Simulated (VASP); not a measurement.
# Ge (P6_3mc) in VASP: a series of runs, part 2 of 2

VASP 6.6.1. The steps go on from the part before.

**3. Single point, LDA**

This run uses another cell than the first one, of 41.39 Å³/atom.

INCAR

```
SYSTEM = Ge
PREC     = Accurate       ! precision mode
ENCUT    = 520            ! plane-wave cutoff, eV
EDIFF    = 1E-6           ! SCF threshold, eV
ISMEAR   = -1             ! smearing method
SIGMA    = 0.05           ! smearing width, eV
LREAL    = .FALSE.        ! projectors in reciprocal space
LASPH    = .TRUE.         ! aspherical terms in the spheres
NELM     = 80             ! most SCF steps
ALGO     = Normal         ! electronic algorithm
ISIF     = 2              ! what is computed and relaxed
LWAVE    = .FALSE.        ! write WAVECAR
LCHARG   = .TRUE.         ! write CHGCAR
GGA      = CA             ! functional
LELF     = .TRUE.         ! ELF
LVHAR    = .TRUE.       
NBANDS   = 36             ! bands
```

KPOINTS

```
Automatic mesh
0
G
  8 8 3
  0 0 0
```

POSCAR

```
Ge
1.0
    4.1298444020      0.0000000000      0.0000000000
   -2.0649222010      3.5765501658      0.0000000000
    0.0000000000      0.0000000000     11.2089697979
Ge
4
Direct
    0.6666666667      0.3333333333      0.4148480000
    0.3333333333      0.6666666667      0.9148480000
    0.0000000000      0.0000000000      0.4774520000
    0.0000000000      0.0000000000      0.9774520000
```

Potentials or basis: VASP PAW LDA potentials, release 64 (Ge_d).

On the command line:

```
cat potpaw_LDA.64/Ge_d/POTCAR > POTCAR
mpirun -np 1 vasp_std > vasp.out
```

OUTCAR:

```text
SYSTEM = Ge
   PREC = Accurate
   ENCUT = 520
   EDIFF = 1E-6
   ISMEAR = -1
   LREAL = .FALSE.
   LASPH = .TRUE.
   NELM = 80
   ISIF = 2
   GGA = CA

 ion  position               nearest neighbor table
   1  0.667  0.333  0.415-   3 2.49   3 2.49   3 2.49
   2  0.333  0.667  0.915-   4 2.49   4 2.49   4 2.49
   3  0.000  0.000  0.477-   1 2.49   1 2.49   1 2.49
   4  0.000  0.000  0.977-   2 2.49   2 2.49   2 2.49

  LATTYP: Found a hexagonal cell.
 ALAT       =     4.1298444020
 C/A-ratio  =     2.7141385260

  Lattice vectors:

 A1 = (   4.1298444020,   0.0000000000,   0.0000000000)
 A2 = (  -2.0649222010,   3.5765501658,   0.0000000000)
 A3 = (   0.0000000000,   0.0000000000,  11.2089697979)

Analysis of symmetry for initial positions (statically):
=====================================================================
 Subroutine PRICEL returns:
 Original cell was already a primitive cell.

 Routine SETGRP: Setting up the symmetry group for a
 hexagonal supercell.

 Subroutine GETGRP returns: Found 12 space group operations
 (whereof  6 operations were pure point group operations)
 out of a pool of 24 trial point group operations.

The static configuration has the point symmetry C_3v.
 The point group associated with its full space group is C_6v.

Analysis of symmetry for dynamics (positions and initial velocities):
=====================================================================
 Subroutine PRICEL returns:
 Original cell was already a primitive cell.

 Routine SETGRP: Setting up the symmetry group for a
 hexagonal supercell.

 Subroutine GETGRP returns: Found 12 space group operations
 (whereof  6 operations were pure point group operations)
 out of a pool of 24 trial point group operations.

The dynamic configuration has the point symmetry C_3v.
 The point group associated with its full space group is C_6v.

 Subroutine INISYM returns: Found 12 space group operations
 (whereof  6 operations are pure point group operations),
 and found     1 'primitive' translations
[... 112 lines left out ...]
   IMIX   =      4    mixing-type and parameters
     AMIX     =   0.40;   BMIX     =  1.00
     AMIX_MAG =   1.60;   BMIX_MAG =  1.00
  volume/ion in A,a.u.               =      41.39       279.32
  Fermi-wavevector in a.u.,A,eV,Ry     =   1.140643  2.155502 17.702073  1.301066
  Thomas-Fermi vector in A             =   2.277344
   LORBIT       =      0    0 simple, 1 ext, 2 COOP (PROOUT), +10 PAW based schemes
   GGA     = CA    functional components
   LHFCALC =     F    Hartree Fock is set to
   AEXX    =    0.0000 exact exchange contribution
   IVDW    =     0    specifies the selected vdW correction
   LEPSILON=     F    determine dielectric tensor
   LRPA    =     F    only Hartree local field effects (RPA)
 non-spin polarized calculation
  energy-cutoff  :      520.00
  volume of cell :      165.56
 maximum number of plane-waves:      4499
 NGX is ok and might be reduce to    32

 number of electron      55.9999995 magnetization

 Free energy of the ion-electron system (eV)
  ---------------------------------------------------
  ext. energy  EPLUGINS =         0.00000000
  ---------------------------------------------------
  free energy    TOTEN  =       -18.10786065 eV

  energy without entropy =      -18.10628606  energy(sigma->0) =      -18.10707336

 E-fermi :   0.1502     XC(G=0):  -7.3547

 val. band max:       -0.0294336503   @ k =   0.3750   0.2500   0.0000
 cond. band min:       0.2337304606   @ k =   0.0000   0.0000   0.0000
 fundamental gap:      0.2631641109
 Fermi energy:         0.1502103400

 k-point     1 :       0.0000    0.0000    0.0000
  band No.  band energies     occupation
      1     -24.3439      2.00000
      2     -24.3439      2.00000
      3     -24.3439      2.00000
      4     -24.3439      2.00000
      5     -24.3100      2.00000
      6     -24.3099      2.00000
[... 769 lines left out ...]
     35       6.2767      0.00000
     36       6.6189      0.00000

------------------------ aborting loop because EDIFF is reached ----------------------------------------

  FORCE on cell =-STRESS in cart. coord.  units (eV):
  Direction    XX          YY          ZZ          XY          YZ          ZX
  --------------------------------------------------------------------------------------
  -------------------------------------------------------------------------------------
  Total       -5.1012142     -5.1012142     -1.1508273      0.0000000      0.0000000     -0.0000000
  in kB      -49.3651471    -49.3651471    -11.1367126      0.0000000      0.0000000     -0.0000000
  external PRESSURE =     -36.6223356 kB  Pullay stress =       0.0000000 kB

 VOLUME and BASIS-vectors are now :
 -----------------------------------------------------------------------------
  energy-cutoff  :      520.00
  volume of cell :      165.56
      direct lattice vectors                 reciprocal lattice vectors
     4.129844402  0.000000000  0.000000000     0.242139873  0.139799521  0.000000000
    -2.064922201  3.576550166  0.000000000     0.000000000  0.279599042  0.000000000
     0.000000000  0.000000000 11.208969798     0.000000000  0.000000000  0.089214265

 POSITION                                       TOTAL-FORCE (eV/Angst)
 -----------------------------------------------------------------------------------
      2.06492      1.19218      4.65002         0.000000      0.000000      0.388134
     -0.00000      2.38437     10.25450         0.000000     -0.000000      0.388134
      0.00000      0.00000      5.35175         0.000000     -0.000000     -0.388134
      0.00000      0.00000     10.95623        -0.000000     -0.000000     -0.388134
 -----------------------------------------------------------------------------------
    total drift:                               -0.000000     -0.000000     -0.001388

  FREE ENERGIE OF THE ION-ELECTRON SYSTEM (eV)
  ---------------------------------------------------
  free  energy   TOTEN  =       -18.1078606529 eV

  energy  without entropy=      -18.1062860629  energy(sigma->0) =      -18.10707336
```

OSZICAR:

```text
N       E                     dE             d eps       ncg     rms          rms(c)
DAV:   1     0.504314851858E+03    0.50431E+03   -0.28329E+04  1680   0.334E+03
DAV:   2     0.704078958474E+02   -0.43391E+03   -0.42443E+03  1440   0.788E+02
DAV:   3    -0.132833503392E+02   -0.83691E+02   -0.82858E+02  1612   0.202E+02
DAV:   4    -0.182955422252E+02   -0.50122E+01   -0.50009E+01  1636   0.565E+01
DAV:   5    -0.184504946603E+02   -0.15495E+00   -0.15491E+00  1640   0.111E+01    0.382E+00
DAV:   6    -0.182210183886E+02    0.22948E+00   -0.17561E-01  1612   0.400E+00    0.217E+00
DAV:   7    -0.181012860998E+02    0.11973E+00   -0.30749E-01  2040   0.360E+00    0.214E-01
DAV:   8    -0.181076184255E+02   -0.63323E-02   -0.54448E-02  1592   0.266E+00    0.160E-01
DAV:   9    -0.181077846820E+02   -0.16626E-03   -0.15010E-03  1832   0.627E-01    0.843E-02
DAV:  10    -0.181078486954E+02   -0.64013E-04   -0.49442E-04  1544   0.107E+00    0.223E-02
DAV:  11    -0.181078518377E+02   -0.31423E-05   -0.14446E-04  2280   0.533E-01    0.128E-02
DAV:  12    -0.181078574927E+02   -0.56550E-05   -0.60498E-05  2180   0.180E-01    0.447E-03
DAV:  13    -0.181078603409E+02   -0.28482E-05   -0.22483E-05  1628   0.107E-01    0.298E-03
DAV:  14    -0.181078606529E+02   -0.31199E-06   -0.54259E-06  1352   0.118E-01
   1 F= -.18107861E+02 E0= -.18107073E+02  d E =-.157459E-02
```

Run time: 52 s. Hardware: 1 thread of Intel Xeon 6975P-C (Granite Rapids), shared host; peak memory 0.26 GiB.

Results:

- Free energy: -18.1079 eV
- Pressure: -3.7 GPa
- Largest force: 0.388 eV/Å
- Band gap on the k mesh: 0.26 eV (least direct gap 0.43 eV)

Forces on the atoms (eV/Å):
```
Ge   0.000  0.000  0.388
Ge   0.000  0.000  0.388
Ge   0.000  0.000 -0.388
Ge   0.000  0.000 -0.388
```

Caveat: the cell stands under tension. A k mesh can miss the band edges.
